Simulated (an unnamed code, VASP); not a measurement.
# LuSiN2 in VASP and in the unnamed code

```xyz
4
Lattice="2.9318 0.0000 0.0000 -1.4659 2.5391 0.0000 0.0000 0.0000 5.5248" Properties=species:S:1:pos:R:3 pbc="T T T"
Lu    0.0000    0.0000    2.7624
Si    0.0000    0.0000    0.0000
N     1.4659    0.8464    1.0165
N     0.0000    1.6927    4.5083
```

Change from the starting cell: species swapped into the CoNiAs2 type (P-3m1, No. 164).

Alike in both runs: functional PBE; k mesh 18 × 18 × 8; occupations gaussian, width 0.1 eV; no spin polarisation.

The unnamed code relaxed the structure, and its values are those at the end. VASP's run is a single point on that final structure, the one shown.

|  | VASP | unnamed code |
| --- | --- | --- |
| version | VASP 6.6.1 | unnamed code |
| potentials or method | VASP PAW PBE potentials, release 64 (Lu, Si, N) | scalar-relativistic, plane waves, PAW |
| plane-wave cutoff (eV) | 520 | 420 |
| valence electrons in the cell | 39 | 39 |

VASP gave:

```
gap on the k mesh at the Fermi level (eV) : none
pressure (GPa)                            : 0.8
rms of the force components (eV/Å)        : 0.017
```

Task: What did the unnamed code give for the same quantities?

Result: gap on the k mesh at the Fermi level (eV): none; pressure (GPa): 0.0; rms of the force components (eV/Å): 0.000.

A gap of «none» marks a metal or a gap that the smearing closes. With one functional, cell and mesh, what is left measures potentials, basis and numerics.

Neither program's run includes spin-orbit coupling.

How long it took:

- unnamed code: 39 s of wall time on 1 thread of an Intel Xeon 6975P-C (Granite Rapids), started by `dft run input.yaml --threads 1 --pin off --max-ram 2560MiB --backend cpu --events-out ev --progress --plain --runs-dir out`.

Each time is that of a single run on a host shared with other jobs, which can slow it. The unnamed code's time covers its whole relaxation, of 4 steps. The unnamed code was a development build.
